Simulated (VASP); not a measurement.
SiB5: relaxation of cell and atoms with PBE

The system is SiB5.

```
Si B
1.0
     0.00000    2.78780    2.78780
     2.78780    0.00000    2.78780
     2.78780    2.78780    0.00000
Si B
1 5
Direct
  0.00000 0.00000 0.00000
  0.75000 0.75000 0.75000
  0.37982 0.37982 0.86055
  0.37982 0.86055 0.37982
  0.37982 0.37982 0.37982
  0.86055 0.37982 0.37982
```

* Program: VASP 6.6.1
* Task: relaxation of cell and atoms
* Functional: PBE
* Potentials or basis: VASP PAW PBE potentials, release 64 (Si, B)
* Cutoff: 500 eV
* k mesh: 12 × 12 × 12
* Occupations: gaussian, width 0.1 eV
* Spin: no spin polarisation
* Dipole correction: no
* Further INCAR settings: ALGO = Normal; EDIFF = 1e-07; IBRION = 2; EDIFFG = -0.01; NSW = 100; ISIF = 3

```yaml
Relaxed_volume: 7.14 Å³/atom
Relaxed_cell: a = 3.928 Å, b = 3.928 Å, c = 3.928 Å, α = 60.00°, β = 60.00°, γ = 60.00°
Space_group_after_relaxing_to_0.1_Å: F-43m (No. 216)
Energy_gained_by_relaxing: 1.8 meV/atom
Ionic_steps: 4
Pressure_after_relaxing: -0.1 GPa
Largest_force_after_relaxing: 0.008 eV/Å
```

Forces in eV/Å, atoms in the order of the input:
```
Si   0.000  0.000  0.000
B    0.000  0.000  0.000
B   -0.005 -0.005  0.005
B   -0.005  0.005 -0.005
B    0.005  0.005  0.005
B    0.005 -0.005 -0.005
```

Step by step:
```
step  energy change (eV)  largest force (eV/Å)  pressure (GPa)  volume (Å³)
   1              0.0000                0.2159           -1.62        43.33
   2             -0.0091                0.1065            0.02        42.88
   3             -0.0100                0.0542            0.81        42.67
   4             -0.0108                0.0084           -0.13        42.86
```

Final structure:
```
CELL_PARAMETERS angstrom
0.00000 2.77754 2.77754
2.77754 0.00000 2.77754
2.77754 2.77754 0.00000
ATOMIC_POSITIONS crystal
Si 0.00000 0.00000 0.00000
B 0.75000 0.75000 0.75000
B 0.37781 0.37781 0.86657
B 0.37781 0.86657 0.37781
B 0.37781 0.37781 0.37781
B 0.86657 0.37781 0.37781
```

Levels at points of the mesh, in eV from the Fermi level:
```csv
k point,band 7,band 8,band 9,band 10,band 11,band 12,band 13
"(0.00, 0.00, 0.00)",-4.19,-4.19,-3.85,-2.98,-2.98,-0.07,-0.07
"(0.50, 0.00, 0.00)",-6.37,-4.43,0.19,0.19,0.58,2.54,2.92
"(0.50, 0.50, 0.00)",0.81,1.34,1.34,1.43,1.44,2.07,3.81
```

Run time: 2.6 min on 1 thread of Intel Xeon 8481C, with other jobs on the host, peak memory 0.18 GiB.

Caveat: the highest band is partly filled, so the run has too few bands.
